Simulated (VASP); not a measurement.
# Mn (P6_3/mmc) in VASP: further runs, part 2 of 2

VASP 6.6.1. The steps go on from the part before.

### Step 3. Single point, PBE (volume scaled by 1.12)

INCAR

```
SYSTEM = Mn
ALGO = Normal
EDIFF = 1E-7
ENCUT = 520
GGA = PE
ISIF = 2
ISMEAR = -1
LASPH = .TRUE.
LCHARG = .FALSE.
LREAL = .FALSE.
LWAVE = .FALSE.
NBANDS = 20
NELM = 60
PREC = Accurate
SIGMA = 0.1
```

KPOINTS

```
k-points
0
G
  24 24 13
  0 0 0
```

POSCAR

```
Mn
1.0
    2.5791280972      0.0000000000      0.0000000000
   -1.2895640486      2.2335904518      0.0000000000
    0.0000000000      0.0000000000      4.1679616808
Mn
2
Direct
    0.3333333333      0.6666666667      0.2500000000
    0.6666666667      0.3333333333      0.7500000000
```

Potentials or basis: VASP PAW PBE potentials, release 64 (Mn_pv).

The run is started by

```
$ cat potpaw_PBE.64/Mn_pv/POTCAR > POTCAR
$ mpirun -np 1 vasp_std > vasp.out
```

OUTCAR:

```text
SYSTEM = Mn
   EDIFF = 1E-7
   ENCUT = 520
   GGA = PE
   ISIF = 2
   ISMEAR = -1
   LASPH = .TRUE.
   LREAL = .FALSE.
   NELM = 60
   PREC = Accurate

 ion  position               nearest neighbor table
   1  0.333  0.667  0.250-   2 2.56   2 2.56   2 2.56   2 2.56   2 2.56   2 2.56
   2  0.667  0.333  0.750-   1 2.56   1 2.56   1 2.56   1 2.56   1 2.56   1 2.56

  LATTYP: Found a hexagonal cell.
 ALAT       =     2.5791280972
 C/A-ratio  =     1.6160351575

  Lattice vectors:

 A1 = (   2.5791280972,   0.0000000000,   0.0000000000)
 A2 = (  -1.2895640486,   2.2335904518,   0.0000000000)
 A3 = (   0.0000000000,   0.0000000000,   4.1679616808)

Analysis of symmetry for initial positions (statically):
=====================================================================
 Subroutine PRICEL returns:
 Original cell was already a primitive cell.

 Routine SETGRP: Setting up the symmetry group for a
 hexagonal supercell.

 Subroutine GETGRP returns: Found 24 space group operations
 (whereof 12 operations were pure point group operations)
 out of a pool of 24 trial point group operations.

The static configuration has the point symmetry D_3d.
 The point group associated with its full space group is D_6h.

Analysis of symmetry for dynamics (positions and initial velocities):
=====================================================================
 Subroutine PRICEL returns:
 Original cell was already a primitive cell.

 Routine SETGRP: Setting up the symmetry group for a
 hexagonal supercell.

 Subroutine GETGRP returns: Found 24 space group operations
 (whereof 12 operations were pure point group operations)
 out of a pool of 24 trial point group operations.

The dynamic configuration has the point symmetry D_3d.
 The point group associated with its full space group is D_6h.

 Subroutine INISYM returns: Found 24 space group operations
 (whereof 12 operations are pure point group operations),
[... 104 lines left out ...]
   POTIM  = 0.5000    time-step for ionic-motion
   TEBEG  =    0.0;   TEEND  =   0.0 temperature during run
   PSTRESS=    0.0 pullay stress
   NELECT =      26.0000    total number of electrons
   NUPDOWN=      -1.0000    fix difference up-down
   EMIN   =  10.00;   EMAX   =-10.00  energy-range for DOS
   EFERMI =   0.00;   METHOD = LEGACY
   ISMEAR =    -1;   SIGMA  =   0.10  broadening in eV -4-tet -1-fermi 0-gaus
   EFERMI_NEDOS =   21; number of points for ismear=-14 and -15
   IALGO  =     38    algorithm
   IMIX   =      4    mixing-type and parameters
     AMIX     =   0.40;   BMIX     =  1.00
     AMIX_MAG =   1.60;   BMIX_MAG =  1.00
  volume/ion in A,a.u.               =      12.01        81.02
  Fermi-wavevector in a.u.,A,eV,Ry     =   1.681122  3.176860 38.452392  2.826171
  Thomas-Fermi vector in A             =   2.764735
   LORBIT       =      0    0 simple, 1 ext, 2 COOP (PROOUT), +10 PAW based schemes
   GGA     = PE    functional components
   LHFCALC =     F    Hartree Fock is set to
   AEXX    =    0.0000 exact exchange contribution
   IVDW    =     0    specifies the selected vdW correction
   LEPSILON=     F    determine dielectric tensor
   LRPA    =     F    only Hartree local field effects (RPA)
 non-spin polarized calculation
  energy-cutoff  :      520.00
  volume of cell :       24.01
 maximum number of plane-waves:       663
 NGX is ok and might be reduce to    20
   NGX =  9   NGY =  9   NGZ = 15

 number of electron      25.9999977 magnetization

 Free energy of the ion-electron system (eV)
  ---------------------------------------------------
  ext. energy  EPLUGINS =         0.00000000
  ---------------------------------------------------
  free energy    TOTEN  =       -17.71694660 eV

  energy without entropy =      -17.60491128  energy(sigma->0) =      -17.66092894

 E-fermi :   8.8946     XC(G=0): -13.3618

 val. band max:        8.8932714452   @ k =   0.3333   0.0833   0.3846
 cond. band min:       8.8950911125   @ k =   0.1667   0.1250   0.0000
 fundamental gap:      0.0018196673
 Fermi energy:         8.8946065164

 k-point     1 :       0.0000    0.0000    0.0000
  band No.  band energies     occupation
      1     -39.2246      2.00000
      2     -38.7765      2.00000
      3     -38.7765      2.00000
      4     -38.7017      2.00000
      5     -38.7017      2.00000
      6     -38.6869      2.00000
[... 541 lines left out ...]
     19      19.2946      0.00000
     20      19.8830      0.00000

 [... further k-points ...]
[... 5 lines left out ...]
  --------------------------------------------------------------------------------------
  -------------------------------------------------------------------------------------
  Total       -3.6563810     -3.6563810     -3.7107826      0.0000000     -0.0000000      0.0000000
  in kB     -243.9842855   -243.9842855   -247.6144113      0.0000000     -0.0000000      0.0000000
  external PRESSURE =    -245.1943274 kB  Pullay stress =       0.0000000 kB

 VOLUME and BASIS-vectors are now :
 -----------------------------------------------------------------------------
  energy-cutoff  :      520.00
  volume of cell :       24.01
      direct lattice vectors                 reciprocal lattice vectors
     2.579128097  0.000000000  0.000000000     0.387727931  0.223854825  0.000000000
    -1.289564049  2.233590452  0.000000000     0.000000000  0.447709650  0.000000000
     0.000000000  0.000000000  4.167961681     0.000000000  0.000000000  0.239925430

 POSITION                                       TOTAL-FORCE (eV/Angst)
 -----------------------------------------------------------------------------------
     -0.00000      1.48906      1.04199        -0.000000      0.000000      0.000000
      1.28956      0.74453      3.12597         0.000000      0.000000      0.000000
 -----------------------------------------------------------------------------------
    total drift:                                0.000000     -0.000000      0.000000

  FREE ENERGIE OF THE ION-ELECTRON SYSTEM (eV)
  ---------------------------------------------------
  free  energy   TOTEN  =       -17.7169466021 eV

  energy  without entropy=      -17.6049112822  energy(sigma->0) =      -17.66092894
```

stdout:

```text
POSCAR found type information on POSCAR Mn
 POSCAR found :  1 types and       2 ions
 scaLAPACK will be used
 LDA part: xc-table for (Slater+PW92), standard interpolation
 POSCAR, INCAR and KPOINTS ok, starting setup
 FFT: planning ... GRIDC
 FFT: planning ... GRID_SOFT
 FFT: planning ... GRID
 WAVECAR not read
 entering main loop
```

It took 100 s on 1 thread of Intel Xeon Platinum 8488C (Sapphire Rapids), shared host; peak memory 0.26 GiB.

Results:

```yaml
Free_energy: -17.7169 eV
Pressure: -24.5 GPa
Band_gap_on_the_k_mesh: zero (band 13 reaches 9.83 eV, above the bottom of band 14 at 8.05 eV)
```

Stress tensor (GPa, compression positive):
```
-24.40   0.00   0.00
  0.00 -24.40   0.00
  0.00   0.00 -24.76
```

Levels at points of the mesh, in eV from the Fermi level:
| k point | band 10 | band 11 | band 12 | band 13 | band 14 | band 15 | band 16 | band 17 |
| --- | --- | --- | --- | --- | --- | --- | --- | --- |
| (0.00, 0.00, 0.00) | -0.80 | -0.80 | -0.41 | -0.41 | 0.03 | 0.03 | 0.62 | 1.37 |
| (0.50, 0.00, 0.00) | -1.27 | -0.98 | -0.80 | -0.36 | 1.53 | 1.66 | 1.71 | 3.08 |

Caveat: the cell differs from its parent crystal (volume scaled by 1.12); the run has no spin polarisation. Spin polarisation is off, so any magnetic state and its effect on volume and gap are missing.

### Step 4. Single point, PBE

This run uses another cell than the first one, of 10.72 Å³/atom, 0.912 times its volume.

INCAR

```
PREC = Accurate ; ENCUT = 500
EDIFF = 1E-6 ; ISMEAR = -1
SIGMA = 0.1 ; LREAL = F
LASPH = T ; NELM = 120
ALGO = Normal ; ISIF = 2
LWAVE = F ; LCHARG = T
GGA = PE ; LELF = T
LVHAR = T ; NBANDS = 20
GGA_COMPAT = F
```

KPOINTS

```
Automatic mesh
0
Gamma
  7 7 4
```

POSCAR

```
Mn
1.0
    2.4835156725      0.0000000000      0.0000000000
   -1.2417578362      2.1507876631      0.0000000000
    0.0000000000      0.0000000000      4.0134486416
Mn
2
Direct
    0.3333333333      0.6666666667      0.2500000000
    0.6666666667      0.3333333333      0.7500000000
```

Potentials or basis: VASP PAW PBE potentials, release 64 (Mn_pv).

The run is started by

```
$ cat potpaw_PBE.64/Mn_pv/POTCAR > POTCAR
$ mpirun -np 1 vasp_std > vasp.out
```

OUTCAR:

```text
PREC = Accurate
   ENCUT = 500
   EDIFF = 1E-6
   ISMEAR = -1
   LREAL = F
   LASPH = T
   NELM = 120
   ISIF = 2
   GGA = PE

 ion  position               nearest neighbor table
   1  0.333  0.667  0.250-   2 2.47   2 2.47   2 2.47   2 2.47   2 2.47   2 2.47
   2  0.667  0.333  0.750-   1 2.47   1 2.47   1 2.47   1 2.47   1 2.47   1 2.47

  LATTYP: Found a hexagonal cell.
 ALAT       =     2.4835156725
 C/A-ratio  =     1.6160351578

  Lattice vectors:

 A1 = (   2.4835156725,   0.0000000000,   0.0000000000)
 A2 = (  -1.2417578362,   2.1507876631,   0.0000000000)
 A3 = (   0.0000000000,   0.0000000000,   4.0134486416)

Analysis of symmetry for initial positions (statically):
=====================================================================
 Subroutine PRICEL returns:
 Original cell was already a primitive cell.

 Routine SETGRP: Setting up the symmetry group for a
 hexagonal supercell.

 Subroutine GETGRP returns: Found 24 space group operations
[... 160 lines left out ...]
  ext. energy  EPLUGINS =         0.00000000
  ---------------------------------------------------
  free energy    TOTEN  =       -17.95676724 eV

  energy without entropy =      -17.86176958  energy(sigma->0) =      -17.90926841

 E-fermi :  10.4124     XC(G=0): -14.0328

 val. band max:       10.4032362002   @ k =   0.2857   0.0000   0.5000
 cond. band min:      10.4269738337   @ k =   0.2857   0.2857   0.5000
 fundamental gap:      0.0237376335
 Fermi energy:        10.4124287583

 k-point     1 :       0.0000    0.0000    0.0000
  band No.  band energies     occupation
      1     -37.8601      2.00000
      2     -37.1902      2.00000
      3     -37.1901      2.00000
      4     -37.0839      2.00000
      5     -37.0839      2.00000
      6     -37.0762      2.00000
[... 541 lines left out ...]
     19      21.3038      0.00000
     20      21.3038      0.00000

------------------------ aborting loop because EDIFF is reached ----------------------------------------

  FORCE on cell =-STRESS in cart. coord.  units (eV):
  Direction    XX          YY          ZZ          XY          YZ          ZX
  --------------------------------------------------------------------------------------
  -------------------------------------------------------------------------------------
  Total       -0.1500980     -0.1500980      0.1278511     -0.0000000      0.0000000      0.0000000
  in kB      -11.2176908    -11.2176908      9.5550468     -0.0000000      0.0000000      0.0000000
  external PRESSURE =      -4.2934449 kB  Pullay stress =       0.0000000 kB

 VOLUME and BASIS-vectors are now :
 -----------------------------------------------------------------------------
  energy-cutoff  :      500.00
  volume of cell :       21.44
      direct lattice vectors                 reciprocal lattice vectors
     2.483515672  0.000000000  0.000000000     0.402654999  0.232472972  0.000000000
    -1.241757836  2.150787663  0.000000000     0.000000000  0.464945944  0.000000000
     0.000000000  0.000000000  4.013448642     0.000000000  0.000000000  0.249162276

 POSITION                                       TOTAL-FORCE (eV/Angst)
 -----------------------------------------------------------------------------------
     -0.00000      1.43386      1.00336         0.000000      0.000000      0.000000
      1.24176      0.71693      3.01009         0.000000     -0.000000      0.000000
 -----------------------------------------------------------------------------------
    total drift:                               -0.000000      0.000000     -0.000000

  FREE ENERGIE OF THE ION-ELECTRON SYSTEM (eV)
  ---------------------------------------------------
  free  energy   TOTEN  =       -17.9567672359 eV

  energy  without entropy=      -17.8617695799  energy(sigma->0) =      -17.90926841
```

OSZICAR:

```text
N       E                     dE             d eps       ncg     rms          rms(c)
DAV:   1     0.252828012641E+03    0.25283E+03   -0.15545E+04   976   0.180E+03
DAV:   2    -0.117490475635E+02   -0.26458E+03   -0.25704E+03   968   0.465E+02
DAV:   3    -0.212275894551E+02   -0.94785E+01   -0.93986E+01  1032   0.104E+02
DAV:   4    -0.213227807623E+02   -0.95191E-01   -0.95179E-01  1040   0.102E+01
DAV:   5    -0.213247043952E+02   -0.19236E-02   -0.19236E-02  1028   0.146E+00    0.187E+01
DAV:   6    -0.181010024564E+02    0.32237E+01   -0.16557E+01  1008   0.530E+01    0.297E+00
DAV:   7    -0.179779415258E+02    0.12306E+00   -0.67013E-01  1008   0.108E+01    0.962E-01
DAV:   8    -0.179591682981E+02    0.18773E-01   -0.49802E-03  1040   0.864E-01    0.368E-01
DAV:   9    -0.179567825618E+02    0.23857E-02   -0.10642E-03  1052   0.363E-01    0.384E-02
DAV:  10    -0.179567768146E+02    0.57472E-05   -0.64153E-05  1000   0.835E-02    0.141E-02
DAV:  11    -0.179567690570E+02    0.77576E-05   -0.65248E-07   644   0.875E-03    0.396E-03
DAV:  12    -0.179567670829E+02    0.19741E-05   -0.32327E-07   512   0.768E-03    0.315E-04
DAV:  13    -0.179567672359E+02   -0.15304E-06   -0.40545E-08   512   0.247E-03
   1 F= -.17956767E+02 E0= -.17909268E+02  d E =-.949977E-01
```

stdout:

```text
POSCAR found type information on POSCAR Mn
 POSCAR found :  1 types and       2 ions
 scaLAPACK will be used
 LDA part: xc-table for (Slater+PW92), standard interpolation
 POSCAR, INCAR and KPOINTS ok, starting setup
 FFT: planning ... GRIDC
 FFT: planning ... GRID_SOFT
 FFT: planning ... GRID
 WAVECAR not read
 entering main loop
```

Wall time 17 s (1 thread of Intel Xeon 8259CL, shared host); peak memory 0.13 GiB.

Results:

```
Free energy            : -17.9568 eV
Pressure               : -0.4 GPa
Band gap on the k mesh : zero (band 13 reaches 11.08 eV, above the bottom of band 14 at 9.38 eV)
```

Caveat: the k points lie up to 0.42 Å⁻¹ apart; the run has no spin polarisation.
